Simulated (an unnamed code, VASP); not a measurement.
**Zr4Cl in VASP and in the unnamed code**

```xyz
5
Lattice="5.1572 0.0000 0.0000 -2.5786 4.4663 0.0000 0.0000 0.0000 5.6751" Properties=species:S:1:pos:R:3 pbc="T T T"
Zr    0.0000    2.9775    2.8376
Zr    2.5786    1.4888    2.8376
Zr    0.0000    2.9775    0.0000
Zr    2.5786    1.4888    0.0000
Cl    0.0000    0.0000    0.0000
```

Alike in both runs: functional PBE; k mesh 6 × 6 × 4; occupations gaussian, width 0.1 eV; no spin polarisation.

The unnamed code relaxed the structure, and its values are those at the end. VASP's run is a single point on that final structure, the one shown.

```csv
,VASP,unnamed code
version,VASP 6.6.1,unnamed code
potentials or method,"VASP PAW PBE potentials, release 64 (Zr_sv, Cl)","scalar-relativistic, plane waves, PAW"
plane-wave cutoff (eV),520,420
valence electrons in the cell,55,55
```

```tsv
	VASP	unnamed code	unnamed code less VASP
gap on the k mesh at the Fermi level (eV)	none	none	-
pressure (GPa)	0.2	0.2	-0.03
```

A gap of «none» marks a metal or a gap that the smearing closes. With one functional, cell and mesh, what is left measures potentials, basis and numerics.

Time and hardware:

- unnamed code: 36 s of wall time on 1 thread of an Intel Xeon Platinum 8488C (Sapphire Rapids), started by `dft run input.yaml --threads 1 --pin off --max-ram 2560MiB --backend cpu --events-out ev --progress --plain --runs-dir out`.

Each time is that of a single run on a host shared with other jobs, which can slow it. The unnamed code's time covers its whole relaxation, of 9 steps. The unnamed code was a development build. These times show the scale of the cost.
